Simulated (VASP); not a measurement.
The system is BN.

```xyz
4
Lattice="2.5500 0.0000 0.0000 -1.2750 2.2084 0.0000 0.0000 0.0000 4.2100" Properties=species:S:1:pos:R:3 pbc="T T T"
B     0.0000    1.4722    0.0000
B     1.2750    0.7361    2.1050
N     0.0000    1.4722    2.1050
N     1.2750    0.7361    4.2100
```

```yaml
Program: VASP 6.6.1
Task: relaxation of cell and atoms
Functional: PBE
Potentials_or_basis: VASP PAW PBE potentials, release 64 (B, N)
Cutoff: 600 eV
k_mesh: 9 × 9 × 6
Occupations: gaussian, width 0.1 eV
Spin: no spin polarisation
```

At the start: pressure 28.9 GPa; volume 5.93 Å³/atom.

Q: How do energy, volume and symmetry change on relaxing?

A: Over 9 steps the energy falls by 459.4 meV/atom and the volume is 7.98 Å³/atom (+34.7 %); space group P6_3/mmc (No. 194, to 0.1 Å) before and after.

Step by step:
| step | energy change (eV) | largest force (eV/Å) | pressure (GPa) | volume (Å³) |
| --- | --- | --- | --- | --- |
| 1 | 0.0000 | 0.0000 | 28.94 | 23.71 |
| 2 | -1.0221 | 0.0000 | -3.67 | 27.46 |
| 3 | -1.4047 | 0.0000 | -21.32 | 31.48 |
| 4 | -1.8018 | 0.0000 | 10.64 | 31.04 |
| 5 | -1.8286 | 0.0000 | 3.65 | 31.15 |
| 6 | -1.8359 | 0.0000 | 1.87 | 31.58 |
| 7 | -1.8374 | 0.0000 | 0.60 | 31.90 |
| 8 | -1.8374 | 0.0000 | 0.67 | 31.89 |
| 9 | -1.8375 | 0.0000 | -0.45 | 31.93 |

Final structure:
```
CELL_PARAMETERS angstrom
2.51370 0.00000 0.00000
-1.25685 2.17693 0.00000
0.00000 0.00000 5.83452
ATOMIC_POSITIONS crystal
B 0.33333 0.66667 0.00000
B 0.66667 0.33333 0.50000
N 0.33333 0.66667 0.50000
N 0.66667 0.33333 0.00000
```

Caveat: the volume moved by over 15 % at a fixed basis, so the end points are rough.

The PBE cell relaxation behind this (4 atoms in its input) took 72 s on one MPI rank of Intel Xeon 8481C. Launch command: `mpirun -np 1 vasp_std > vasp.out`. The host was shared with other jobs, which can slow a run.
